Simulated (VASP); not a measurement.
Input of a VASP 6.6.1 run:

Contents of INCAR:

```
ALGO = Normal
EDIFF = 1E-6
ENCUT = 600
GGA = PS
GGA_COMPAT = False
ISIF = 2
ISMEAR = 0
LASPH = True
LCHARG = True
LELF = True
LREAL = False
LVHAR = True
LWAVE = False
NBANDS = 81
NELM = 120
PREC = Accurate
SIGMA = 0.1
```

Contents of KPOINTS:

```
k-points
0
Gamma
  4 4 4
```

POSCAR

```
AlGa7N8
1.0
    3.1793750000      0.0000000000      5.1596250000
    3.1793750000      0.0000000000     -5.1596250000
   -3.1793750000      5.5068390363      0.0000000000
Al Ga N
1 7 8
Direct
    0.1666666700      0.1666666700      0.3333333300
    0.1666666700      0.1666666700      0.8333333300
    0.6666666700      0.6666666700      0.3333333300
    0.6666666700      0.6666666700      0.8333333300
    0.0833333300      0.5833333300      0.1666666700
    0.5833333300      0.0833333300      0.1666666700
    0.0833333300      0.5833333300      0.6666666700
    0.5833333300      0.0833333300      0.6666666700
    0.3551666700      0.9781666700      0.3333333300
    0.8551666700      0.4781666700      0.3333333300
    0.3551666700      0.9781666700      0.8333333300
    0.8551666700      0.4781666700      0.8333333300
    0.2718333300      0.3948333300      0.1666666700
    0.2718333300      0.3948333300      0.6666666700
    0.7718333300      0.8948333300      0.1666666700
    0.7718333300      0.8948333300      0.6666666700
```

Potentials or basis: VASP PAW PBE potentials, release 64 (Al, Ga_d, N).

Launch:

```sh
$ cat potpaw_PBE.64/Al/POTCAR potpaw_PBE.64/Ga_d/POTCAR potpaw_PBE.64/N/POTCAR > POTCAR
$ mpirun -np 1 vasp_std > vasp.out
```

Task: What does it give for the pressure?

Result: -0.8 GPa.

Task: Predict the largest force.

Result: 0.842 eV/Å.

Task: Predict the band gap on the k mesh.

Result: 2.13 eV.

Stress tensor (GPa, compression positive):
```
-1.17  0.00  0.00
 0.00 -1.18  0.00
 0.00  0.00 -0.10
```

Caveat: the PAW data sets were made with another functional, which shifts forces and pressure a little.

Run time: the PBEsol single point behind this (16 atoms in its input) took 15 min of wall time on one MPI rank of virtual AMD Turin. The host was shared with other jobs.
